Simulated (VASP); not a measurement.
# Cu (I4mm) in VASP: notebook, part 2 of 2

VASP 6.6.1.

## Step 4: Single point, PBE (atom 1 (Cu) moved +0.240 Å towards its neighbour atom 8 (Cu) at 3.615 Å)

INCAR

```
ALGO     = Fast           # electronic algorithm
EDIFF    = 1E-6           # SCF threshold, eV
ENCUT    = 520            # plane-wave cutoff, eV
GGA      = PE             # functional
ISIF     = 2              # what is computed and relaxed
ISMEAR   = 0              # smearing method
LASPH    = True           # aspherical terms in the spheres
LCHARG   = False          # write CHGCAR
LREAL    = False          # projectors in reciprocal space
LWAVE    = False          # write WAVECAR
NBANDS   = 54             # bands
NELM     = 60             # most SCF steps
PREC     = Accurate       # precision mode
SIGMA    = 0.15           # smearing width, eV
```

KPOINTS

```
k-points
0
Gamma
  12 12 12
```

POSCAR

```
Cu
1.0
   -3.6150000000      3.6150000000      0.0000000000
   -3.6150000000      0.0000000000      3.6150000000
    0.0000000000      3.6150000000      3.6150000000
Cu
8
Direct
   -0.0331950207     -0.0331950207      0.0331950207
    0.5000000000      0.0000000000      0.0000000000
    0.0000000000      0.5000000000      0.0000000000
    0.0000000000      0.0000000000      0.5000000000
    0.5000000000      0.5000000000      0.0000000000
    0.5000000000      0.0000000000      0.5000000000
    0.0000000000      0.5000000000      0.5000000000
    0.5000000000      0.5000000000      0.5000000000
```

Potentials or basis: VASP PAW PBE potentials, release 64 (Cu).

Run with:

```sh
$ cat potpaw_PBE.64/Cu/POTCAR > POTCAR
$ mpirun -np 1 vasp_std > vasp.out
```

OUTCAR:

```text
EDIFF = 1E-6
   ENCUT = 520
   GGA = PE
   ISIF = 2
   ISMEAR = 0
   LASPH = True
   LREAL = False
   NELM = 60
   PREC = Accurate

 ion  position               nearest neighbor table
   1  0.967  0.967  0.033-   2 2.39   3 2.39   6 2.39   7 2.39   4 2.57   5 2.57   5 2.57   4 2.57
                             2 2.73   7 2.73   6 2.73   3 2.73
   2  0.500  0.000  0.000-   1 2.39   5 2.56   6 2.56   4 2.56   6 2.56   8 2.56   3 2.56   5 2.56
                             8 2.56   3 2.56   4 2.56   1 2.73
   3  0.000  0.500  0.000-   1 2.39   5 2.56   7 2.56   4 2.56   7 2.56   8 2.56   2 2.56   4 2.56
                             2 2.56   5 2.56   8 2.56   1 2.73
   4  0.000  0.000  0.500-   6 2.56   7 2.56   2 2.56   3 2.56   3 2.56   7 2.56   8 2.56   2 2.56
                             6 2.56   8 2.56   1 2.57   1 2.57
   5  0.500  0.500  0.000-   2 2.56   3 2.56   8 2.56   6 2.56   7 2.56   8 2.56   2 2.56   6 2.56
                             3 2.56   7 2.56   1 2.57   1 2.57
   6  0.500  0.000  0.500-   1 2.39   2 2.56   4 2.56   8 2.56   2 2.56   5 2.56   5 2.56   7 2.56
                             8 2.56   4 2.56   7 2.56   1 2.73
   7  0.000  0.500  0.500-   1 2.39   3 2.56   4 2.56   8 2.56   3 2.56   5 2.56   4 2.56   6 2.56
                             5 2.56   6 2.56   8 2.56   1 2.73
   8  0.500  0.500  0.500-   5 2.56   6 2.56   7 2.56   2 2.56   3 2.56   5 2.56   2 2.56   4 2.56
                             6 2.56   3 2.56   4 2.56   7 2.56

  LATTYP: Found a face centered cubic cell.
 ALAT       =     7.2300000000

  Lattice vectors:

 A1 = (  -3.6150000000,   3.6150000000,   0.0000000000)
 A2 = (  -3.6150000000,   0.0000000000,   3.6150000000)
 A3 = (   0.0000000000,   3.6150000000,   3.6150000000)

Analysis of symmetry for initial positions (statically):
=====================================================================
 Subroutine PRICEL returns:
 Original cell was already a primitive cell.

 Routine SETGRP: Setting up the symmetry group for a
 face centered cubic supercell.

 Subroutine GETGRP returns: Found  8 space group operations
 (whereof  8 operations were pure point group operations)
 out of a pool of 48 trial point group operations.

The static configuration has the point symmetry C_4v.

Analysis of symmetry for dynamics (positions and initial velocities):
=====================================================================
 Subroutine PRICEL returns:
 Original cell was already a primitive cell.

 Routine SETGRP: Setting up the symmetry group for a
 face centered cubic supercell.

 Subroutine GETGRP returns: Found  8 space group operations
 (whereof  8 operations were pure point group operations)
 out of a pool of 48 trial point group operations.

The dynamic configuration has the point symmetry C_4v.

 Subroutine INISYM returns: Found  8 space group operations
 (whereof  8 operations are pure point group operations),
 and found     1 'primitive' translations

----------------------------------------------------------------------------------------

                                     Primitive cell

  volume of cell :      94.4833

  direct lattice vectors                    reciprocal lattice vectors
    -3.615000000  3.615000000  0.000000000    -0.138312586  0.138312586 -0.138312586
    -3.615000000  0.000000000  3.615000000    -0.138312586 -0.138312586  0.138312586
[... 56 lines left out ...]
  0.166667  0.000000  0.000000      8.000000
  0.250000  0.000000  0.000000      8.000000
  0.333333  0.000000  0.000000      8.000000
  0.416667  0.000000  0.000000      8.000000
[... 16 lines left out ...]
  0.000000 -0.333333  0.083333     16.000000
 -0.250000  0.083333  0.000000      8.000000
 [... further k-points ...]
   k-points           NKPTS =    163   k-points in BZ     NKDIM =    163   number of bands    NBANDS=     54
   number of dos      NEDOS =    301   number of ions     NIONS =      8
   total plane-waves  NPLWV =  64000
   dimension x,y,z NGX =    40 NGY =   40 NGZ =   40
   dimension x,y,z NGXF=    80 NGYF=   80 NGZF=   80
   ions per type =               8
   NGX,Y,Z   is equivalent  to a cutoff of  13.01, 13.01, 13.01 a.u.
   NGXF,Y,Z  is equivalent  to a cutoff of  26.01, 26.01, 26.01 a.u.
 SYSTEM =  unknown system
   PREC   = accura    normal or accurate (medium, high low for compatibility)
   ISTART =      0    job   : 0-new  1-cont  2-samecut
   ICHARG =      2    charge: 1-file 2-atom 10-const
   ISPIN  =      1    spin polarized calculation?
   LNONCOLLINEAR =      F non collinear calculations
   LSORBIT =      F    spin-orbit coupling
   LASPH  =      T    aspherical Exc in radial PAW
   ENCUT  =  520.0 eV  38.22 Ry    6.18 a.u.   9.51  9.51  9.51*2*pi/ulx,y,z
   NELM   =     60;   NELMIN=  2; NELMDL= -5     # of ELM steps
   EDIFF  = 0.1E-05   stopping-criterion for ELM
   LREAL  =      F    real-space projection
   EDIFFG = 0.1E-04   stopping-criterion for IOM
   NSW    =      0    number of steps for IOM
   IBRION =     -1    ionic relax: 0-MD 1-quasi-New 2-CG
   NFREE  =      0    steps in history (QN), initial steepest desc. (CG)
   ISIF   =      2    stress and relaxation
   ISYM   =      2    0-nonsym 1-usesym 2-fastsym
   POTIM  = 0.5000    time-step for ionic-motion
   TEBEG  =    0.0;   TEEND  =   0.0 temperature during run
   PSTRESS=    0.0 pullay stress
   NELECT =      88.0000    total number of electrons
   NUPDOWN=      -1.0000    fix difference up-down
   EMIN   =  10.00;   EMAX   =-10.00  energy-range for DOS
   EFERMI =   0.00;   METHOD = LEGACY
   ISMEAR =     0;   SIGMA  =   0.15  broadening in eV -4-tet -1-fermi 0-gaus
   EFERMI_NEDOS =   21; number of points for ismear=-14 and -15
   IALGO  =     68    algorithm
   IMIX   =      4    mixing-type and parameters
     AMIX     =   0.40;   BMIX     =  1.00
     AMIX_MAG =   1.60;   BMIX_MAG =  1.00
  volume/ion in A,a.u.               =      11.81        79.70
  Fermi-wavevector in a.u.,A,eV,Ry     =   1.598763  3.021224 34.777078  2.556043
  Thomas-Fermi vector in A             =   2.696162
   LORBIT       =      0    0 simple, 1 ext, 2 COOP (PROOUT), +10 PAW based schemes
   GGA     = PE    functional components
   LHFCALC =     F    Hartree Fock is set to
   AEXX    =    0.0000 exact exchange contribution
   IVDW    =     0    specifies the selected vdW correction
   LEPSILON=     F    determine dielectric tensor
   LRPA    =     F    only Hartree local field effects (RPA)
 non-spin polarized calculation
 RMM-DIIS sequential band-by-band and
 Gauss-broadening in eV      SIGMA  =   0.15
  energy-cutoff  :      520.00
  volume of cell :       94.48
 maximum number of plane-waves:      2637
 NGX is ok and might be reduce to    40

 number of electron      88.0000006 magnetization

 Free energy of the ion-electron system (eV)
  ---------------------------------------------------
  ext. energy  EPLUGINS =         0.00000000
  ---------------------------------------------------
  free energy    TOTEN  =       -29.62612725 eV

  energy without entropy =      -29.60459819  energy(sigma->0) =      -29.61536272

 E-fermi :   7.6018     XC(G=0): -12.7198

 val. band max:        7.5909559895   @ k =   0.2500   0.1667   0.0833
 cond. band min:       7.6041883699   @ k =   0.3333   0.0833   0.0000
 fundamental gap:      0.0132323803
 Fermi energy:         7.6018314971

 k-point     1 :       0.0000    0.0000    0.0000
  band No.  band energies     occupation
      1      -1.7694      2.00000
      2       2.4949      2.00000
      3       2.4960      2.00000
      4       2.4960      2.00000
      5       2.5111      2.00000
      6       2.6654      2.00000
[... 1357 lines left out ...]
     53      15.5967      0.00000
     54      16.3067      0.00000

 [... further k-points ...]
[... 5 lines left out ...]
  --------------------------------------------------------------------------------------
  -------------------------------------------------------------------------------------
  Total        2.1187128      2.1777814      2.1777814     -0.0000000      0.0000000      0.0000000
  in kB       35.9275636     36.9292057     36.9292057     -0.0000000      0.0000000      0.0000000
  external PRESSURE =      36.5953250 kB  Pullay stress =       0.0000000 kB

 VOLUME and BASIS-vectors are now :
 -----------------------------------------------------------------------------
  energy-cutoff  :      520.00
  volume of cell :       94.48
      direct lattice vectors                 reciprocal lattice vectors
    -3.615000000  3.615000000  0.000000000    -0.138312586  0.138312586 -0.138312586
    -3.615000000  0.000000000  3.615000000    -0.138312586 -0.138312586  0.138312586
     0.000000000  3.615000000  3.615000000     0.138312586  0.138312586  0.138312586

 POSITION                                       TOTAL-FORCE (eV/Angst)
 -----------------------------------------------------------------------------------
     -6.99000      3.61500      3.61500        -1.751002      0.000000      0.000000
     -1.80750      1.80750      0.00000         0.440966     -0.507825      0.000000
     -1.80750      0.00000      1.80750         0.440966      0.000000     -0.507825
      0.00000      1.80750      1.80750        -0.004581      0.000000     -0.000000
     -3.61500      1.80750      1.80750        -0.004581      0.000000      0.000000
     -1.80750      3.61500      1.80750         0.440966      0.000000      0.507825
     -1.80750      1.80750      3.61500         0.440966      0.507825      0.000000
     -3.61500      3.61500      3.61500        -0.003700      0.000000      0.000000
 -----------------------------------------------------------------------------------
    total drift:                                0.000431     -0.000003     -0.000003

  FREE ENERGIE OF THE ION-ELECTRON SYSTEM (eV)
  ---------------------------------------------------
  free  energy   TOTEN  =       -29.6261272523 eV

  energy  without entropy=      -29.6045981862  energy(sigma->0) =      -29.61536272
```

It took 14 min on 1 thread of AMD EPYC 9R45 (Zen 5), shared host; peak memory 0.62 GiB.

Results:

| Property | Result |
| --- | --- |
| Free energy | -29.6261 eV |
| Pressure | 3.7 GPa |
| Largest force | 1.751 eV/Å |
| Band gap on the k mesh | zero (bands 44 and 45 overlap by 1.80 eV) |

Forces on the atoms (eV/Å):
```
Cu  -1.751  0.000  0.000
Cu   0.441 -0.508  0.000
Cu   0.441  0.000 -0.508
Cu  -0.005  0.000  0.000
Cu  -0.005  0.000  0.000
Cu   0.441  0.000  0.508
Cu   0.441  0.508  0.000
Cu  -0.004  0.000  0.000
```

Caveat: the cell differs from its parent crystal (atom 1 (Cu) moved +0.240 Å towards its neighbour atom 8 (Cu) at 3.615 Å); the cell stands under pressure; forces of over 1 eV/Å act on the atoms, so gaps and moduli don't describe the material at rest.

## Step 5: The runs side by side

| cell | gap on the mesh (eV) | pressure (GPa) | largest force (eV/Å) |
| --- | --- | --- | --- |
| as given, atomic positions A | none | 7.2 | 3.90 |
| as given, atomic positions B | none | 5.1 | 2.76 |
| as given, atomic positions C | none | 3.7 | 1.75 |

Alike in all rows: task single point; level PBE; potentials or basis VASP PAW PBE potentials, release 64 (Cu); no spin polarisation; k mesh 12 × 12 × 12; cutoff (eV) 520; smearing gaussian 0.15 eV.

Caveats: the cell stands under pressure; forces of over 1 eV/Å act on the atoms, so gaps and moduli don't describe the material at rest.

Total energies depend on the potentials used, so only differences within one code and one set of settings carry meaning.

The gap in the log of VASP goes by the Fermi energy; the results here count the filled bands.